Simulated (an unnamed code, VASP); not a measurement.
**SiSb3 in VASP and in the unnamed code**

```
CELL_PARAMETERS angstrom
6.36134 0.00000 0.00000
-3.18067 5.50908 0.00000
0.00000 0.00000 6.77937
ATOMIC_POSITIONS crystal
Sb 0.03000 0.37000 0.25000
Sb 0.66000 0.03000 0.75000
Sb 0.63000 0.66000 0.25000
Sb 0.97000 0.63000 0.75000
Sb 0.34000 0.97000 0.25000
Sb 0.37000 0.34000 0.75000
Si 0.33330 0.66670 0.25000
Si 0.66660 0.33330 0.75000
```

Alike in both runs: task relaxation of cell and atoms; functional PBE; k mesh 3 × 3 × 3; occupations gaussian, width 0.2864 eV; no spin polarisation.

|  | VASP | unnamed code |
| --- | --- | --- |
| version | VASP 6.6.1 | unnamed code |
| potentials or method | VASP PAW PBE potentials, release 64 (Sb, Si), cutoff 600 eV | PAW plane waves |
| valence electrons in the cell | 38 | 98 |

```csv
,VASP,unnamed code,unnamed code less VASP
"gap on the k mesh at the Fermi level, each at its own relaxed structure (eV)",none,none,-
relaxed volume (Å³/atom),25.15,25.25,+0.097
relaxed length of the cell vector where the two differ most in proportion (Å),5.405,5.416,+0.0109
```

A gap of «none» marks a metal or a gap that the smearing closes. VASP's potentials hold 38 valence electrons a cell and the unnamed code's 98, so a difference there can come from the potentials and not from the codes. The unnamed code's warnings: structure snapped to symmetry.

The k mesh is coarse, so the values compare programs but aren't converged. Spin-orbit coupling is off throughout. Noted on VASP's run: the volume moved by over 15 %.

Time and hardware:

|  | VASP | unnamed code |
| --- | --- | --- |
| wall time | not given | 86 s |
| run on | 1 core | 1 thread |
| processor | Intel Xeon 6975P-C (Granite Rapids) | Arm Neoverse V2 |
| launch command | `mpirun -np 1 vasp_std > vasp.out` | `dft run input.yaml --threads 1 --pin off --max-ram 2560MiB --backend cpu --events-out ev --progress --plain --runs-dir out` |

Each run was timed once on a host shared with other jobs, which can slow it. The unnamed code's time covers its whole relaxation, of 15 steps. The unnamed code was a development build.
